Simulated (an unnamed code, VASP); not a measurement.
# SnSe in VASP and in the unnamed code

POSCAR

```
SnSe
1.0
    0.0000000000      3.0100000000      3.0100000000
    3.1454500000      0.0000000000      3.0100000000
    3.1454500000      3.0100000000      0.0000000000
Sn Se
1 1
Direct
    0.0000000000      0.0000000000      0.0000000000
    0.5000000000      0.5000000000      0.5000000000
```

INCAR.step1

```
ALGO = Normal
EDIFF = 1E-4
ENCUT = 520
GGA = PE
ISMEAR = 0
LASPH = T
LCHARG = F
LREAL = F
LWAVE = T
NBANDS = 17
NELM = 60
PREC = Accurate
SIGMA = 0.05
```

File INCAR.step2:

```
ALGO = Normal
EDIFF = 1E-6
ENCUT = 520
ISIF = 2
ISMEAR = 0
ISTART = 1
LASPH = T
LCHARG = F
LMIXTAU = T
LREAL = F
LWAVE = F
METAGGA = R2SCAN
NBANDS = 17
NELM = 60
PREC = Accurate
SIGMA = 0.05
```

The input KPOINTS:

```
k-points
0
Gamma
  10 10 10
```

Input for the unnamed code:

```yaml
crystal:
  lattice:
    - [0.0, 3.01, 3.01]
    - [3.14545, 0.0, 3.01]
    - [3.14545, 3.01, 0.0]
  atoms:
    - { symbol: Sn, position: [0.0, 0.0, 0.0] }
    - { symbol: Se, position: [0.5, 0.5, 0.5] }
basis:
  ecutwfc: 500
kpoints:
  mp_grid: { grid: [10, 10, 10] }
hamiltonian:
  xc: r2scan
scf:
  occupations: { method: gaussian, width: 0.05 }
output:
  forces: true
  stress: true
  eigenvalues: true
```

Change from the starting cell: strain +0.0450 x Voigt [1, 0, 0, 0, 0, 0], atoms carried along.

Alike in both runs: task single point; functional r2SCAN; k mesh 10 × 10 × 10; occupations gaussian, width 0.05 eV; no spin polarisation.

|  | VASP | unnamed code |
| --- | --- | --- |
| version | VASP 6.6.1 | unnamed code |
| potentials or method | VASP PAW PBE potentials, release 64 (Sn_d, Se) | scalar-relativistic, plane waves, PAW |
| plane-wave cutoff (eV) | 520 | 500 |
| valence electrons in the cell | 20 | 30 |

|  | VASP | unnamed code | unnamed code less VASP |
| --- | --- | --- | --- |
| gap on the k mesh at the Fermi level (eV) | 0.31 | 0.31 | 0.000 |
| least direct gap on the mesh (eV) | 0.31 | 0.31 | 0.000 |
| pressure (GPa) | -1.9 | -1.9 | +0.01 |
| traceless stress, the component that is largest in VASP (GPa) | -2.68 | -2.67 | +0.009 |

VASP's potentials were made for PBE, not for r2SCAN. VASP's potentials hold 20 valence electrons a cell and the unnamed code's 30, so a difference there can come from the potentials and not from the codes.

Time and hardware:

|  | VASP | unnamed code |
| --- | --- | --- |
| wall time | not given | 18 s |
| run on | 1 core | 1 thread |
| processor | Intel Xeon 8259CL | Intel Xeon Platinum 8259CL (Skylake/Cascade Lake) |
| launch command | `mpirun -np 1 vasp_std > vasp.out` | `dft run input.yaml --threads 1 --pin off --max-ram 2560MiB --backend cpu --events-out ev --progress --plain --runs-dir out` |

Each run was timed once on a shared host, so it is rough. A run may also have computed things that aren't shown. The unnamed code was a development build. These times show the scale of the cost.
